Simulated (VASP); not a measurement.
## Si3N4: single point with PBE0

The system is Si3N4.

```
Si N
1.0
     7.75233    0.00000    0.00000
    -3.87616    6.71371    0.00000
     0.00000    0.00000    5.61931
Si N
12 16
Cartesian
  -1.5717 3.8239 1.1031
  0.2213 6.1629 1.1031
  6.4355 1.1223 5.5546
  4.0975 0.5508 3.9128
  -0.3135 1.7015 2.7449
  -2.2459 6.1345 2.7449
  1.3504 3.4406 1.1031
  2.5594 5.5915 2.7449
  5.2266 3.2731 3.9128
  2.3044 2.8898 3.9128
  3.5627 5.0122 5.5546
  1.6303 0.5793 5.5546
  1.1594 2.6198 2.6356
  -2.1871 4.3997 2.6356
  1.6891 2.3140 5.4453
  1.0277 6.4079 2.6356
  0.0000 0.0000 5.5583
  6.5056 2.1135 4.1298
  0.0000 0.0000 2.7487
  3.8762 2.2379 3.6005
  2.6294 4.6002 1.3201
  4.9038 0.3058 5.4453
  5.0356 4.0939 5.4453
  0.0000 4.4758 0.7909
  -1.2070 2.1365 1.3201
  2.4537 0.0229 4.1298
  2.6691 4.5773 4.1298
  -1.4224 6.6908 1.3201
```

```yaml
Program: VASP 6.6.1
Task: single point
Functional: PBE0
Potentials_or_basis: VASP PAW PBE potentials, release 64 (Si, N)
Cutoff: 520 eV
k_mesh: 3 × 3 × 4
Occupations: gaussian, width 0.01 eV
Spin: no spin polarisation
Dipole_correction: no
Grid_for_exact_exchange_PRECFOCK: Fast
Further_INCAR_settings: ALGO = Normal; EDIFF = 1e-06; NBANDS = 84
Share_of_exact_exchange: 0.25
```

The pressure is -1.4 GPa and the largest force is 0.070 eV/Å. The band gap on the k mesh is 6.90 eV (least direct gap 6.97 eV).

Forces on the atoms (eV/Å):
```
Si   0.024  0.042  0.002
Si   0.024 -0.042  0.002
Si  -0.008 -0.002 -0.008
Si   0.024  0.042  0.002
Si   0.006  0.006 -0.008
Si   0.002 -0.008 -0.008
Si  -0.048  0.000  0.002
Si  -0.008  0.002 -0.008
Si  -0.048  0.000  0.002
Si   0.024 -0.042  0.002
Si   0.006 -0.006 -0.008
Si   0.002  0.008 -0.008
N    0.001 -0.002 -0.010
N   -0.002  0.000 -0.010
N   -0.002  0.000 -0.010
N    0.001  0.002 -0.010
N    0.000  0.000  0.002
N   -0.046 -0.025 -0.008
N    0.000  0.000  0.002
N    0.000  0.000  0.070
N   -0.046  0.025 -0.008
N    0.001 -0.002 -0.010
N    0.001  0.002 -0.010
N    0.000  0.000  0.070
N    0.045  0.027 -0.008
N    0.001  0.052 -0.008
N    0.045 -0.027 -0.008
N    0.001 -0.052 -0.008
```

Levels at points of the mesh, in eV from the valence-band top:
```csv
k point,band 61,band 62,band 63,band 64,band 65,band 66,band 67,band 68
"(0.00, 0.00, 0.00)",-0.76,-0.73,-0.37,-0.07,6.90,6.90,7.29,7.71
"(0.00, 0.00, 0.50)",-1.03,-1.03,-0.51,-0.51,8.31,8.31,8.31,8.31
```

It took 11 min on 1 × NVIDIA H100 80GB with 1 thread of AMD EPYC 7R13 Processor (Zen 3), with other jobs on the host, peak memory 1.4 GiB.

Caveat: the PAW data sets were made with another functional, which shifts forces and pressure a little; an odd mesh through Γ misses points on the zone boundary, where band edges can lie.
